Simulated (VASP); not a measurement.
AgI, 2 atoms in the cell. It takes space group F-43m (No. 216, cubic). Conventional cell: a = 6.558 Å, b = 6.558 Å, c = 6.558 Å, α = 90.00°, β = 90.00°, γ = 90.00°. Within 3.7 Å of I (site symmetry -43m) lie 4 Ag at 2.84 Å. Ag (site symmetry -43m) has 4 I at 2.84 Å within 3.7 Å.  This cell differs from its parent crystal: volume scaled by 1.04.

```yaml
Program: VASP 6.6.1
Task: single point
Functional: PBEsol
Potentials_or_basis: VASP PAW PBE potentials, release 64 (I, Ag)
Cutoff: 500 eV
k_mesh: 7 × 7 × 7
Occupations: fermi-dirac, width 0.05 eV
Spin: no spin polarisation
Dipole_correction: no
Further_INCAR_settings: ALGO = Normal; EDIFF = 1e-06; NBANDS = 16
```

Potentials or basis: VASP PAW PBE potentials, release 64 (I, Ag).

The run is started by

```bash
$ cat potpaw_PBE.64/I/POTCAR potpaw_PBE.64/Ag/POTCAR > POTCAR
$ mpirun -np 1 vasp_std > vasp.out
```

Hardware: 1 thread of AMD EPYC 7R13, on a shared host.

How long does it take, and how much memory?

It took 41 s on 1 thread of AMD EPYC 7R13, on a shared host, peak memory 0.18 GiB. Counts: scf iterations 12, k points 20.
